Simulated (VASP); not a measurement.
# Si16O31 (a cell with a defect) in VASP: further runs

Runs on Si16O31 (a cell with a defect). Level: PBE. Tasks: single point.

Everything below comes from runs of VASP 6.6.1. Logs are shortened: lines on timing, memory, paths and dates and some standing lists are left out, and cuts for length are marked.

**1. The cell of the first run**

The cell holds a defect, 47 atoms: a = 10.098 Å, b = 10.098 Å, c = 10.098 Å, α = 119.58°, β = 119.58°, γ = 90.74°.

**2. Single point, PBE**

INCAR reads:

```
  PREC = Accurate
  ENCUT = 520
  EDIFF = 1E-6
  ISMEAR = -1
  SIGMA = 0.01
  LREAL = Auto
  LASPH = True
  NELM = 120
  ALGO = Normal
  ISIF = 2
  LWAVE = False
  LCHARG = True
  GGA = PE
  LELF = True
  LVHAR = True
  NBANDS = 154
  GGA_COMPAT = False
```

KPOINTS reads:

```
Automatic mesh
0
Gamma
  1 1 1
```

POSCAR reads:

```
Si16O31
1.0
   -5.0813926900      5.0813926900      7.0944098900
    5.0813926900     -5.0813926900      7.0944098900
    5.0813926900      5.0813926900     -7.0944098900
Si O
16 31
Direct
    0.1131125890      0.0930749721      0.7031942261
    0.1480725029      0.6070972511      0.2405045377
    0.6136755609      0.1388663605      0.2428239806
    0.5953123848      0.6362426991      0.7332304798
    0.4861860334      0.2448212000     -0.0257139151
    0.4839825373      0.7609311193      0.4911772524
    0.9897250279      0.2759678512      0.5153267342
    0.9862706498      0.7704052234      0.0135779705
    0.0368337796      0.2301161255     -0.0012664835
    0.0115624414      0.7145255301      0.4828901543
    0.5052163814      0.2596164886      0.5109153451
    0.5166294686      0.7646928593      0.0324722985
    0.1378925173      0.1412491759      0.2884312608
    0.1386029158      0.6541089316      0.7929287787
    0.6543345971      0.1416595966      0.7705125817
    0.6355055158      0.6168367165      0.2598267012
    0.0962252871      0.1249588468      0.8677021771
    0.0476567530      0.6104663359      0.3285051170
    0.5649989374      0.2486714858      0.3838971162
    0.5491787642      0.7401588870      0.8810196875
    0.0368230702      0.4643423808      0.6740149225
    0.0098213747      0.9585794798      0.1534657027
    0.5190865022      0.4303760782      0.1304808623
    0.5369525316      0.9513723823      0.6419289354
    0.3025767085      0.1685616773      0.7895227243
    0.3739279375      0.6288923890      0.4689209525
    0.8049752045      0.2148557858      0.3386426921
    0.7931252382      0.6698699540      0.8568089037
    0.3214733721      0.1356977280      0.3846301830
    0.3265449930      0.6829438408      0.9354068441
    0.8407066439      0.1515519744      0.8769218936
    0.8214780159      0.6338193251      0.3914687609
    0.1165346766      0.2176745671      0.1738156356
    0.1251156293      0.7074525358      0.6603253684
    0.6234640755      0.2054744358      0.6424466085
    0.6192605056      0.6824138613      0.1363006251
    0.0962570733      0.4181047635      0.0731733449
    0.0483350721      0.9002852685      0.5457544160
    0.5107149795      0.4431366558      0.6327841984
    0.5735743743      0.9567007372      0.1900224129
    0.1096753098      0.2563380547      0.4484044314
    0.0701957287      0.7653401932      0.9093247229
    0.6126359265      0.2486409328      0.9194444880
    0.5791481022      0.7272791453      0.3953256760
    0.5099527943      0.1359333835      0.0557430841
    1.0033645801      0.1728576192      0.6018971937
    1.0748394894      0.6973510493      0.1345513015
```

Potentials or basis: VASP PAW PBE potentials, release 64 (Si, O).

Run with:

```bash
cat potpaw_PBE.64/Si/POTCAR potpaw_PBE.64/O/POTCAR > POTCAR
mpirun -np 1 vasp_gam > vasp.out
```

OUTCAR:

```text
PREC = Accurate
   ENCUT = 520
   EDIFF = 1E-6
   ISMEAR = -1
   LREAL = Auto
   LASPH = True
   NELM = 120
   ISIF = 2
   GGA = PE

 ion  position               nearest neighbor table
   1  0.113  0.093  0.703-  38 1.62  46 1.63  17 1.63  25 1.63   5 3.09   9 3.10   7 3.12  10 3.14

   2  0.148  0.607  0.241-  18 1.64  37 1.64  47 1.65  26 2.21   6 2.80   9 3.12  10 3.13
   3  0.614  0.139  0.243-  40 1.62  27 1.62  19 1.63  45 1.63   5 3.10  12 3.11   7 3.11  11 3.12

   4  0.595  0.636  0.733-  20 1.64  39 1.65  28 1.66  26 2.46   6 3.03  11 3.13
   5  0.486  0.245  0.974-  25 1.63  45 1.63  43 1.63  23 1.63   1 3.09  16 3.09  15 3.10   3 3.10

   6  0.484  0.761  0.491-  26 1.58  44 1.61  24 1.61   2 2.80   4 3.03
   7  0.990  0.276  0.515-  21 1.62  27 1.63  41 1.63  46 1.63   3 3.11  13 3.11   1 3.12  14 3.13

   8  0.986  0.770  0.014-  28 1.63  42 1.63  47 1.63  22 1.63  13 3.08  14 3.09
   9  0.037  0.230  0.999-  33 1.61  37 1.63  17 1.63  31 1.63   1 3.10   2 3.12
  10  0.012  0.715  0.483-  18 1.62  34 1.62  38 1.62  32 1.63  16 3.12  14 3.12   2 3.13   1 3.14

  11  0.505  0.260  0.511-  39 1.62  19 1.63  35 1.63  29 1.63  13 3.04   3 3.12  15 3.13   4 3.13

  12  0.517  0.765  0.032-  30 1.62  20 1.62  40 1.63  36 1.63  16 3.11   3 3.11  14 3.13
  13  0.138  0.141  0.288-  33 1.62  22 1.63  41 1.63  29 1.63  11 3.04   8 3.08   7 3.11
  14  0.139  0.654  0.793-  21 1.62  30 1.62  34 1.62  42 1.62   8 3.09  10 3.12  12 3.13   7 3.13

  15  0.654  0.142  0.771-  31 1.61  35 1.62  43 1.62  24 1.66   5 3.10  11 3.13
  16  0.636  0.617  0.260-  32 1.62  23 1.62  36 1.62  44 1.65   5 3.09  12 3.11  10 3.12
  17  0.096  0.125  0.868-   1 1.63   9 1.63
  18  0.048  0.610  0.329-  10 1.62   2 1.64
  19  0.565  0.249  0.384-   3 1.63  11 1.63
  20  0.549  0.740  0.881-  12 1.62   4 1.64
  21  0.037  0.464  0.674-   7 1.62  14 1.62
  22  0.010  0.959  0.153-  13 1.63   8 1.63
  23  0.519  0.430  0.130-  16 1.62   5 1.63
  24  0.537  0.951  0.642-   6 1.61  15 1.66
  25  0.303  0.169  0.790-   5 1.63   1 1.63
  26  0.374  0.629  0.469-   6 1.58   2 2.21   4 2.46
  27  0.805  0.215  0.339-   3 1.62   7 1.63
  28  0.793  0.670  0.857-   8 1.63   4 1.66
  29  0.321  0.136  0.385-  13 1.63  11 1.63
  30  0.327  0.683  0.935-  12 1.62  14 1.62
  31  0.841  0.152  0.877-  15 1.61   9 1.63
  32  0.821  0.634  0.391-  16 1.62  10 1.63
[... 13 lines left out ...]
  46  0.003  0.173  0.602-   1 1.63   7 1.63
  47  0.075  0.697  0.135-   8 1.63   2 1.65

  LATTYP: Found a body centered tetragonal cell.
 ALAT       =    10.1627853800
 C/A-ratio  =     1.3961546219

  Lattice vectors:

 A1 = (  -5.0813926900,   5.0813926900,   7.0944098900)
 A2 = (   5.0813926900,  -5.0813926900,   7.0944098900)
 A3 = (   5.0813926900,   5.0813926900,  -7.0944098900)

Analysis of symmetry for initial positions (statically):
=====================================================================
 Subroutine PRICEL returns:
 Original cell was already a primitive cell.

 Routine SETGRP: Setting up the symmetry group for a
 body centered tetragonal supercell.

 Subroutine GETGRP returns: Found  1 space group operations
 (whereof  1 operations were pure point group operations)
 out of a pool of 16 trial point group operations.

The static configuration has the point symmetry C_1 .

Analysis of symmetry for dynamics (positions and initial velocities):
=====================================================================
 Subroutine PRICEL returns:
 Original cell was already a primitive cell.

 Routine SETGRP: Setting up the symmetry group for a
 body centered tetragonal supercell.

 Subroutine GETGRP returns: Found  1 space group operations
 (whereof  1 operations were pure point group operations)
 out of a pool of 16 trial point group operations.

The dynamic configuration has the point symmetry C_1 .

 Subroutine INISYM returns: Found  1 space group operations
 (whereof  1 operations are pure point group operations),
 and found     1 'primitive' translations

----------------------------------------------------------------------------------------

                                     Primitive cell

  volume of cell :     732.7263

  direct lattice vectors                    reciprocal lattice vectors
    -5.081392690  5.081392690  7.094409890     0.000000000  0.098398221  0.070478025
     5.081392690 -5.081392690  7.094409890     0.098398221  0.000000000  0.070478025
     5.081392690  5.081392690 -7.094409890     0.098398221  0.098398221  0.000000000

  length of vectors
    10.098106507 10.098106507 10.098106507     0.121034548  0.121034548  0.139156098

  position of ions in fractional coordinates (direct lattice)
     0.113112589  0.093074972  0.703194226
     0.148072503  0.607097251  0.240504538
     0.613675561  0.138866361  0.242823981
     0.595312385  0.636242699  0.733230480
     0.486186033  0.244821200  0.974286085
     0.483982537  0.760931119  0.491177252
[... 39 lines left out ...]
     0.003364580  0.172857619  0.601897194
     0.074839489  0.697351049  0.134551301

  ion indices of the primitive-cell ions
   primitive index   ion index
                 1           1
                 2           2
                 3           3
                 4           4
                 5           5
                 6           6
[... 39 lines left out ...]
                46          46
                47          47

----------------------------------------------------------------------------------------

 KPOINTS: Automatic mesh

Automatic generation of k-mesh.
 Grid dimensions read from file:
 generate k-points for:    1    1    1

 Generating k-lattice:

  Cartesian coordinates                     Fractional coordinates (reciprocal lattice)
     0.000000000  0.098398221  0.070478025     1.000000000  0.000000000 -0.000000000
     0.098398221  0.000000000  0.070478025     0.000000000  1.000000000 -0.000000000
     0.098398221  0.098398221  0.000000000     0.000000000  0.000000000  1.000000000

  Length of vectors
     0.121034548  0.121034548  0.139156098

  Shift w.r.t. Gamma in fractional coordinates (k-lattice)
     0.000000000  0.000000000  0.000000000

 Subroutine IBZKPT returns following result:
 ===========================================

 Found      1 irreducible k-points:

 Following reciprocal coordinates:
            Coordinates               Weight
  0.000000  0.000000  0.000000      1.000000
   k-points           NKPTS =      1   k-points in BZ     NKDIM =      1   number of bands    NBANDS=    154
   number of dos      NEDOS =    301   number of ions     NIONS =     47
   total plane-waves  NPLWV = 512000
   dimension x,y,z NGX =    80 NGY =   80 NGZ =   80
   dimension x,y,z NGXF=   160 NGYF=  160 NGZF=  160
   ions per type =              16  31
   NGX,Y,Z   is equivalent  to a cutoff of  13.17, 13.17, 13.17 a.u.
   NGXF,Y,Z  is equivalent  to a cutoff of  26.34, 26.34, 26.34 a.u.
 SYSTEM =  unknown system
   PREC   = accura    normal or accurate (medium, high low for compatibility)
   ISTART =      0    job   : 0-new  1-cont  2-samecut
   ICHARG =      2    charge: 1-file 2-atom 10-const
   ISPIN  =      1    spin polarized calculation?
   LNONCOLLINEAR =      F non collinear calculations
   LSORBIT =      F    spin-orbit coupling
   LASPH  =      T    aspherical Exc in radial PAW
   ENCUT  =  520.0 eV  38.22 Ry    6.18 a.u.  18.78 18.78 18.78*2*pi/ulx,y,z
   NELM   =    120;   NELMIN=  2; NELMDL= -5     # of ELM steps
   EDIFF  = 0.1E-05   stopping-criterion for ELM
   LREAL  =      T    real-space projection
   EDIFFG = 0.1E-04   stopping-criterion for IOM
   NSW    =      0    number of steps for IOM
   IBRION =     -1    ionic relax: 0-MD 1-quasi-New 2-CG
   NFREE  =      0    steps in history (QN), initial steepest desc. (CG)
   ISIF   =      2    stress and relaxation
   ISYM   =      2    0-nonsym 1-usesym 2-fastsym
   POTIM  = 0.5000    time-step for ionic-motion
   TEBEG  =    0.0;   TEEND  =   0.0 temperature during run
   PSTRESS=    0.0 pullay stress
   NELECT =     250.0000    total number of electrons
   NUPDOWN=      -1.0000    fix difference up-down
   EMIN   =  10.00;   EMAX   =-10.00  energy-range for DOS
   EFERMI =   0.00;   METHOD = LEGACY
   ISMEAR =    -1;   SIGMA  =   0.01  broadening in eV -4-tet -1-fermi 0-gaus
   EFERMI_NEDOS =   21; number of points for ismear=-14 and -15
   IALGO  =     38    algorithm
   IMIX   =      4    mixing-type and parameters
     AMIX     =   0.40;   BMIX     =  1.00
     AMIX_MAG =   1.60;   BMIX_MAG =  1.00
  volume/ion in A,a.u.               =      15.59       105.21
  Fermi-wavevector in a.u.,A,eV,Ry     =   1.143951  2.161755 17.804921  1.308625
  Thomas-Fermi vector in A             =   2.280645
   LORBIT       =      0    0 simple, 1 ext, 2 COOP (PROOUT), +10 PAW based schemes
   GGA     = PE    functional components
   LHFCALC =     F    Hartree Fock is set to
   AEXX    =    0.0000 exact exchange contribution
   IVDW    =     0    specifies the selected vdW correction
   LEPSILON=     F    determine dielectric tensor
   LRPA    =     F    only Hartree local field effects (RPA)
 non-spin polarized calculation
  energy-cutoff  :      520.00
  volume of cell :      732.73
 maximum number of plane-waves:      9870
 NGX is ok and might be reduce to    80
   NGX = 37   NGY = 37   NGZ = 37

 number of electron     249.9999997 magnetization

 Free energy of the ion-electron system (eV)
  ---------------------------------------------------
  ext. energy  EPLUGINS =         0.00000000
  ---------------------------------------------------
  free energy    TOTEN  =      -365.49241437 eV

  energy without entropy =     -365.49241437  energy(sigma->0) =     -365.49241437

 E-fermi :   1.9320     XC(G=0):  -8.0683

 val. band max:        1.6943996678   @ k =   0.0000   0.0000   0.0000
 cond. band min:       3.5556353976   @ k =   0.0000   0.0000   0.0000
 fundamental gap:      1.8612357297
 Fermi energy:         1.9319999720

 k-point     1 :       0.0000    0.0000    0.0000
  band No.  band energies     occupation
      1     -19.6686      2.00000
      2     -19.3248      2.00000
      3     -19.2961      2.00000
      4     -19.1659      2.00000
      5     -19.1129      2.00000
      6     -18.8694      2.00000
[... 129 lines left out ...]
    136       8.0928      0.00000
    137       8.2362      0.00000
 [bands above 137 left out]

------------------------ aborting loop because EDIFF is reached ----------------------------------------

  FORCE on cell =-STRESS in cart. coord.  units (eV):
  Direction    XX          YY          ZZ          XY          YZ          ZX
  --------------------------------------------------------------------------------------
  -------------------------------------------------------------------------------------
  Total        0.8055907     -5.4130594      0.9667952      0.2059276      0.4422559      0.2969719
  in kB        1.7615023    -11.8361808      2.1139917      0.4502806      0.9670354      0.6493580
  external PRESSURE =      -2.6535623 kB  Pullay stress =       0.0000000 kB

 VOLUME and BASIS-vectors are now :
 -----------------------------------------------------------------------------
  energy-cutoff  :      520.00
  volume of cell :      732.73
      direct lattice vectors                 reciprocal lattice vectors
    -5.081392690  5.081392690  7.094409890     0.000000000  0.098398221  0.070478025
     5.081392690 -5.081392690  7.094409890     0.098398221  0.000000000  0.070478025
     5.081392690  5.081392690 -7.094409890     0.098398221  0.098398221  0.000000000

 POSITION                                       TOTAL-FORCE (eV/Angst)
 -----------------------------------------------------------------------------------
      3.47139      3.67503     -3.52597        -0.019969     -0.010043     -0.008458
      3.55458     -1.11039      3.65125        -0.011093      0.019295      0.031139
     -1.17881      3.64658      3.61615         0.002108     -0.005700      0.020314
      3.93382      3.51785      3.53532        -0.008883     -0.035603      0.004494
      3.72426      6.17720     -1.72592        -0.000402     -0.006533      0.001830
      3.90315      1.08858      5.34732         0.029377     -0.013060      0.081349
[... 39 lines left out ...]
      3.91974      2.19722     -3.01991         0.001635      0.005765      0.014121
      3.84693     -2.47952      4.52367         0.010804     -0.012054      0.006435
 -----------------------------------------------------------------------------------
    total drift:                                0.000897     -0.008270     -0.009367

  FREE ENERGIE OF THE ION-ELECTRON SYSTEM (eV)
  ---------------------------------------------------
  free  energy   TOTEN  =      -365.4924143687 eV

  energy  without entropy=     -365.4924143687  energy(sigma->0) =     -365.49241437
```

Run time: 7.1 min. Hardware: 1 thread of Intel Xeon 8259CL, shared host; peak memory 0.92 GiB.

What came out:

| Quantity | Value |
| --- | --- |
| Free energy | -365.4924 eV |
| Pressure | -0.3 GPa |
| Largest force | 0.127 eV/Å |
| Band gap on the k mesh | 1.86 eV |

Forces in eV/Å, atoms in the order of the input:
```
Si  -0.020 -0.010 -0.008
Si  -0.011  0.019  0.031
Si   0.002 -0.006  0.020
Si  -0.009 -0.036  0.004
Si   0.000 -0.007  0.002
Si   0.029 -0.013  0.081
Si   0.010  0.012  0.013
Si   0.009 -0.001 -0.017
Si  -0.012  0.005 -0.013
Si  -0.016 -0.006 -0.007
Si  -0.005  0.011  0.002
Si   0.004  0.016  0.011
Si   0.016 -0.012 -0.003
Si   0.017  0.008  0.015
Si  -0.012  0.013  0.005
Si   0.014  0.005 -0.019
O   -0.002 -0.015  0.003
O    0.005  0.001 -0.001
O   -0.002  0.010 -0.002
O    0.015  0.010  0.018
O    0.016 -0.035 -0.009
O   -0.009  0.005  0.011
O   -0.005  0.003  0.003
O    0.006  0.007  0.025
O    0.003 -0.009 -0.001
O   -0.014  0.005 -0.126
O   -0.017  0.013 -0.023
O    0.000 -0.007  0.009
O    0.006  0.003  0.004
O   -0.049  0.015 -0.019
O    0.019  0.002  0.006
O    0.001  0.000  0.010
O   -0.009  0.011  0.000
O    0.014  0.002  0.005
O    0.003 -0.011 -0.003
O    0.007 -0.002  0.002
O   -0.013  0.005 -0.008
O    0.001  0.021 -0.009
O   -0.011  0.002 -0.003
O    0.009 -0.043 -0.016
O   -0.002 -0.007 -0.007
O    0.001  0.011 -0.006
O   -0.003 -0.002 -0.016
O   -0.011  0.006  0.006
O    0.013  0.003  0.007
O    0.002  0.006  0.014
O    0.011 -0.012  0.006
```

Levels at points of the mesh, in eV from the valence-band top:
| k point | band 121 | band 122 | band 123 | band 124 | band 125 | band 126 | band 127 | band 128 | band 129 | band 130 |
| --- | --- | --- | --- | --- | --- | --- | --- | --- | --- | --- |
| (0.00, 0.00, 0.00) | -2.28 | -2.20 | -2.16 | -2.07 | 0.00 | 1.86 | 3.81 | 4.46 | 4.74 | 5.60 |

Caveat: the k points lie up to 0.76 Å⁻¹ apart.

(Continued in part 2 of 3.)
